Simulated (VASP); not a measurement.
# Li3GaC (P6_3/mmc) in VASP: single point with PBE

Aim: the single point of Li3GaC with PBE.

Program: VASP 6.6.1. These are calculated values, not measurements. Logs are shortened: lines on timing, memory, paths and dates and some standing lists are left out, and cuts for length are marked.

## (1) The cell of the first run

The structure is hexagonal, space group P6_3/mmc (No. 194). The conventional cell has a = 7.014 Å, b = 7.014 Å, c = 3.351 Å, α = 90.00°, β = 90.00°, γ = 120.00°. Li (site symmetry mm2) has 2 C at 2.16 Å and 4 Li at 2.60 Å and 2 Ga at 2.66 Å within 2.9 Å. Within 3.6 Å of Ga (site symmetry -6m2) lie 12 Li at 2.66 to 3.51 Å and 2 Ga at 3.35 Å. Within 2.2 Å of C (site symmetry -3m) lie 2 C at 1.68 Å and 6 Li at 2.16 Å.

## (2) Single point, PBE

INCAR reads:

```
ALGO = Normal
EDIFF = 1E-6
ENCUT = 750
GGA = PE
GGA_COMPAT = False
ISIF = 2
ISMEAR = 0
LASPH = True
LCHARG = False
LREAL = False
LWAVE = False
NBANDS = 37
NELM = 120
PREC = Accurate
SIGMA = 0.2
```

KPOINTS reads:

```
k-points
0
Gamma
  6 6 6
```

POSCAR reads:

```
Li3GaC
1.0
    0.0000000000      0.0000000000      3.3505675316
    7.0135362709      0.0000000000      0.0000000000
   -3.5067681354      6.0739005809      0.0000000000
Li Ga C
6 2 2
Direct
    0.7500000000      0.8364358708      0.6728717417
    0.7500000000      0.3271282583      0.1635641292
    0.7500000000      0.8364358708      0.1635641292
    0.2500000000      0.1635641292      0.3271282583
    0.2500000000      0.6728717417      0.8364358708
    0.2500000000      0.1635641292      0.8364358708
    0.7500000000      0.3333333333      0.6666666667
    0.2500000000      0.6666666667      0.3333333333
    1.0000000000      0.0000000000      0.0000000000
    0.5000000000      0.0000000000      0.0000000000
```

Potentials or basis: VASP PAW PBE potentials, release 64 (Li_sv, Ga_d, C).

Launch:

```bash
cat potpaw_PBE.64/Li_sv/POTCAR potpaw_PBE.64/Ga_d/POTCAR potpaw_PBE.64/C/POTCAR > POTCAR
mpirun -np 1 vasp_std > vasp.out
```

OUTCAR:

```text
EDIFF = 1E-6
   ENCUT = 750
   GGA = PE
   ISIF = 2
   ISMEAR = 0
   LASPH = True
   LREAL = False
   NELM = 120
   PREC = Accurate

 ion  position               nearest neighbor table
   1  0.750  0.836  0.673-   9 2.16  10 2.16   5 2.60   5 2.60   6 2.60   6 2.60   8 2.66   8 2.66

   2  0.750  0.327  0.164-   9 2.16  10 2.16   4 2.60   4 2.60   6 2.60   6 2.60   8 2.66   8 2.66

   3  0.750  0.836  0.164-   9 2.16  10 2.16   5 2.60   5 2.60   4 2.60   4 2.60   8 2.66   8 2.66

   4  0.250  0.164  0.327-   9 2.16  10 2.16   2 2.60   2 2.60   3 2.60   3 2.60   7 2.66   7 2.66

   5  0.250  0.673  0.836-   9 2.16  10 2.16   1 2.60   1 2.60   3 2.60   3 2.60   7 2.66   7 2.66

   6  0.250  0.164  0.836-   9 2.16  10 2.16   2 2.60   2 2.60   1 2.60   1 2.60   7 2.66   7 2.66

   7  0.750  0.333  0.667-   6 2.66   6 2.66   4 2.66   4 2.66   5 2.66   5 2.66
   8  0.250  0.667  0.333-   3 2.66   3 2.66   1 2.66   1 2.66   2 2.66   2 2.66
   9  0.000  0.000  0.000-  10 1.68  10 1.68   1 2.16   4 2.16   2 2.16   5 2.16   3 2.16   6 2.16

  10  0.500  0.000  0.000-   9 1.68   9 1.68   1 2.16   4 2.16   2 2.16   5 2.16   3 2.16   6 2.16

  LATTYP: Found a hexagonal cell.
 ALAT       =     7.0135362709
 C/A-ratio  =     0.4777286952

  Lattice vectors:

 A1 = (   7.0135362709,   0.0000000000,   0.0000000000)
 A2 = (  -3.5067681354,   6.0739005809,   0.0000000000)
 A3 = (   0.0000000000,   0.0000000000,   3.3505675316)

Analysis of symmetry for initial positions (statically):
=====================================================================
 Subroutine PRICEL returns:
 Original cell was already a primitive cell.

 Routine SETGRP: Setting up the symmetry group for a
 hexagonal supercell.

 Subroutine GETGRP returns: Found 24 space group operations
 (whereof 12 operations were pure point group operations)
 out of a pool of 24 trial point group operations.

The static configuration has the point symmetry D_3d.
 The point group associated with its full space group is D_6h.

Analysis of symmetry for dynamics (positions and initial velocities):
=====================================================================
 Subroutine PRICEL returns:
 Original cell was already a primitive cell.

 Routine SETGRP: Setting up the symmetry group for a
 hexagonal supercell.

 Subroutine GETGRP returns: Found 24 space group operations
 (whereof 12 operations were pure point group operations)
 out of a pool of 24 trial point group operations.

The dynamic configuration has the point symmetry D_3d.
 The point group associated with its full space group is D_6h.

 Subroutine INISYM returns: Found 24 space group operations
 (whereof 12 operations are pure point group operations),
 and found     1 'primitive' translations

----------------------------------------------------------------------------------------

                                     Primitive cell

  volume of cell :     142.7326

  direct lattice vectors                    reciprocal lattice vectors
     0.000000000  0.000000000  3.350567532     0.000000000  0.000000000  0.298456900
     7.013536271  0.000000000  0.000000000     0.142581426  0.082319424  0.000000000
    -3.506768135  6.073900581  0.000000000     0.000000000  0.164638849  0.000000000

  length of vectors
     3.350567532  7.013536271  7.013536271     0.298456900  0.164638849  0.164638849

  position of ions in fractional coordinates (direct lattice)
     0.750000000  0.836435871  0.672871742
     0.750000000  0.327128258  0.163564129
     0.750000000  0.836435871  0.163564129
     0.250000000  0.163564129  0.327128258
     0.250000000  0.672871742  0.836435871
     0.250000000  0.163564129  0.836435871
     0.750000000  0.333333333  0.666666667
     0.250000000  0.666666667  0.333333333
     0.000000000  0.000000000  0.000000000
     0.500000000  0.000000000  0.000000000

  ion indices of the primitive-cell ions
   primitive index   ion index
                 1           1
                 2           2
                 3           3
                 4           4
                 5           5
                 6           6
                 7           7
                 8           8
                 9           9
                10          10

----------------------------------------------------------------------------------------

 KPOINTS: k-points

Automatic generation of k-mesh.
 Grid dimensions read from file:
 generate k-points for:    6    6    6

 Generating k-lattice:

  Cartesian coordinates                     Fractional coordinates (reciprocal lattice)
     0.000000000  0.000000000  0.049742817     0.166666667  0.000000000  0.000000000
     0.023763571  0.013719904  0.000000000     0.000000000  0.166666667  0.000000000
     0.000000000  0.027439808  0.000000000     0.000000000  0.000000000  0.166666667

  Length of vectors
     0.049742817  0.027439808  0.027439808

  Shift w.r.t. Gamma in fractional coordinates (k-lattice)
     0.000000000  0.000000000  0.000000000

 Subroutine IBZKPT returns following result:
 ===========================================

 Found     28 irreducible k-points:

 Following reciprocal coordinates:
            Coordinates               Weight
  0.000000  0.000000  0.000000      1.000000
  0.166667  0.000000  0.000000      2.000000
  0.333333  0.000000  0.000000      2.000000
  0.500000  0.000000  0.000000      1.000000
  0.000000  0.166667  0.000000      6.000000
  0.166667  0.166667  0.000000     12.000000
[... 16 lines left out ...]
  0.333333  0.333333  0.166667     24.000000
  0.500000  0.333333  0.166667     12.000000
 [... further k-points ...]
   k-points           NKPTS =     28   k-points in BZ     NKDIM =     28   number of bands    NBANDS=     37
   number of dos      NEDOS =    301   number of ions     NIONS =     10
   total plane-waves  NPLWV = 122880
   dimension x,y,z NGX =    30 NGY =   64 NGZ =   64
   dimension x,y,z NGXF=    60 NGYF=  128 NGZF=  128
   ions per type =               6   2   2
   NGX,Y,Z   is equivalent  to a cutoff of  14.89, 15.17, 15.17 a.u.
   NGXF,Y,Z  is equivalent  to a cutoff of  29.77, 30.34, 30.34 a.u.
 SYSTEM =  unknown system
   PREC   = accura    normal or accurate (medium, high low for compatibility)
   ISTART =      0    job   : 0-new  1-cont  2-samecut
   ICHARG =      2    charge: 1-file 2-atom 10-const
   ISPIN  =      1    spin polarized calculation?
   LNONCOLLINEAR =      F non collinear calculations
   LSORBIT =      F    spin-orbit coupling
   LASPH  =      T    aspherical Exc in radial PAW
   ENCUT  =  750.0 eV  55.12 Ry    7.42 a.u.   7.48 15.66 15.66*2*pi/ulx,y,z
   NELM   =    120;   NELMIN=  2; NELMDL= -5     # of ELM steps
   EDIFF  = 0.1E-05   stopping-criterion for ELM
   LREAL  =      F    real-space projection
   EDIFFG = 0.1E-04   stopping-criterion for IOM
   NSW    =      0    number of steps for IOM
   IBRION =     -1    ionic relax: 0-MD 1-quasi-New 2-CG
   NFREE  =      0    steps in history (QN), initial steepest desc. (CG)
   ISIF   =      2    stress and relaxation
   ISYM   =      2    0-nonsym 1-usesym 2-fastsym
   POTIM  = 0.5000    time-step for ionic-motion
   TEBEG  =    0.0;   TEEND  =   0.0 temperature during run
   PSTRESS=    0.0 pullay stress
   NELECT =      52.0000    total number of electrons
   NUPDOWN=      -1.0000    fix difference up-down
   EMIN   =  10.00;   EMAX   =-10.00  energy-range for DOS
   EFERMI =   0.00;   METHOD = LEGACY
   ISMEAR =     0;   SIGMA  =   0.20  broadening in eV -4-tet -1-fermi 0-gaus
   EFERMI_NEDOS =   21; number of points for ismear=-14 and -15
   IALGO  =     38    algorithm
   IMIX   =      4    mixing-type and parameters
     AMIX     =   0.40;   BMIX     =  1.00
     AMIX_MAG =   1.60;   BMIX_MAG =  1.00
  volume/ion in A,a.u.               =      14.27        96.32
  Fermi-wavevector in a.u.,A,eV,Ry     =   1.169234  2.209533 18.600648  1.367109
  Thomas-Fermi vector in A             =   2.305710
   LORBIT       =      0    0 simple, 1 ext, 2 COOP (PROOUT), +10 PAW based schemes
   GGA     = PE    functional components
   LHFCALC =     F    Hartree Fock is set to
   AEXX    =    0.0000 exact exchange contribution
   IVDW    =     0    specifies the selected vdW correction
   LEPSILON=     F    determine dielectric tensor
   LRPA    =     F    only Hartree local field effects (RPA)
 non-spin polarized calculation
 Gauss-broadening in eV      SIGMA  =   0.20
  energy-cutoff  :      750.00
  volume of cell :      142.73
 maximum number of plane-waves:      6703
 NGX is ok and might be reduce to    30

 number of electron      51.9999982 magnetization

 Free energy of the ion-electron system (eV)
  ---------------------------------------------------
  ext. energy  EPLUGINS =         0.00000000
  ---------------------------------------------------
  free energy    TOTEN  =       -32.37051530 eV

  energy without entropy =      -32.27593063  energy(sigma->0) =      -32.32322296

 E-fermi :   3.0200     XC(G=0):  -9.0187

 val. band max:        2.9965953771   @ k =   0.3333   0.1667   0.0000
 cond. band min:       3.0333285758   @ k =   0.3333   0.3333   0.3333
 fundamental gap:      0.0367331987
 Fermi energy:         3.0200227197

 k-point     1 :       0.0000    0.0000    0.0000
  band No.  band energies     occupation
      1     -43.1883      2.00000
      2     -43.1674      2.00000
      3     -43.1674      2.00000
      4     -43.1318      2.00000
      5     -43.1318      2.00000
      6     -43.1165      2.00000
[... 29 lines left out ...]
     36       9.0737      0.00000
     37       9.0737      0.00000

 k-point     2 :       0.1667    0.0000    0.0000
  band No.  band energies     occupation
      1     -43.1829      2.00000
      2     -43.1644      2.00000
      3     -43.1644      2.00000
      4     -43.1336      2.00000
      5     -43.1336      2.00000
      6     -43.1207      2.00000
[... 29 lines left out ...]
     36       9.4046      0.00000
     37       9.4046      0.00000
[... 838 lines left out ...]
     36       8.6579      0.00000
     37       9.4068      0.00000

 k-point    24 :       0.5000    0.3333    0.1667
  band No.  band energies     occupation
      1     -43.1493      2.00000
      2     -43.1493      2.00000
      3     -43.1479      2.00000
      4     -43.1479      2.00000
      5     -43.1472      2.00000
      6     -43.1472      2.00000
[... 29 lines left out ...]
     36       8.3902      0.00000
     37       9.1869      0.00000

 [... further k-points ...]
[... 5 lines left out ...]
  --------------------------------------------------------------------------------------
  -------------------------------------------------------------------------------------
  Total       -0.3843036     -0.3843036      1.3002932     -0.0000000      0.0000000      0.0000000
  in kB       -4.3138194     -4.3138194     14.5958297     -0.0000000      0.0000000      0.0000000
  external PRESSURE =       1.9893970 kB  Pullay stress =       0.0000000 kB

 VOLUME and BASIS-vectors are now :
 -----------------------------------------------------------------------------
  energy-cutoff  :      750.00
  volume of cell :      142.73
      direct lattice vectors                 reciprocal lattice vectors
     0.000000000  0.000000000  3.350567532     0.000000000  0.000000000  0.298456900
     7.013536271  0.000000000  0.000000000     0.142581426  0.082319424  0.000000000
    -3.506768135  6.073900581  0.000000000     0.000000000  0.164638849  0.000000000

 POSITION                                       TOTAL-FORCE (eV/Angst)
 -----------------------------------------------------------------------------------
      3.50677      4.08696      2.51293         0.000000      0.006369     -0.000000
      1.72074      0.99347      2.51293        -0.005516     -0.003184     -0.000000
      5.29279      0.99347      2.51293         0.005516     -0.003184     -0.000000
      0.00000      1.98694      0.83764        -0.000000     -0.006369      0.000000
      1.78602      5.08043      0.83764         0.005516      0.003184      0.000000
     -1.78602      5.08043      0.83764        -0.005516      0.003184      0.000000
     -0.00000      4.04927      2.51293        -0.000000      0.000000      0.000000
      3.50677      2.02463      0.83764        -0.000000      0.000000      0.000000
      0.00000      0.00000      0.00000        -0.000000      0.000000      0.000000
      0.00000      0.00000      1.67528         0.000000      0.000000      0.000000
 -----------------------------------------------------------------------------------
    total drift:                               -0.000000      0.000000     -0.000000

  FREE ENERGIE OF THE ION-ELECTRON SYSTEM (eV)
  ---------------------------------------------------
  free  energy   TOTEN  =       -32.3705153017 eV

  energy  without entropy=      -32.2759306260  energy(sigma->0) =      -32.32322296
```

It took 6 min on 1 thread of Intel Xeon 8481C, shared host; peak memory 0.48 GiB.

Results:

```yaml
Free_energy: -32.3705 eV
Pressure: 0.2 GPa
Largest_force: 0.006 eV/Å
Band_gap_on_the_k_mesh: zero (bands 26 and 27 overlap by 0.77 eV)
```

Forces in eV/Å, atoms in the order of the input:
```
Li   0.000  0.006  0.000
Li  -0.006 -0.003  0.000
Li   0.006 -0.003  0.000
Li   0.000 -0.006  0.000
Li   0.006  0.003  0.000
Li  -0.006  0.003  0.000
Ga   0.000  0.000  0.000
Ga   0.000  0.000  0.000
C    0.000  0.000  0.000
C    0.000  0.000  0.000
```

The gap in the log of VASP goes by the Fermi energy; the results here count the filled bands.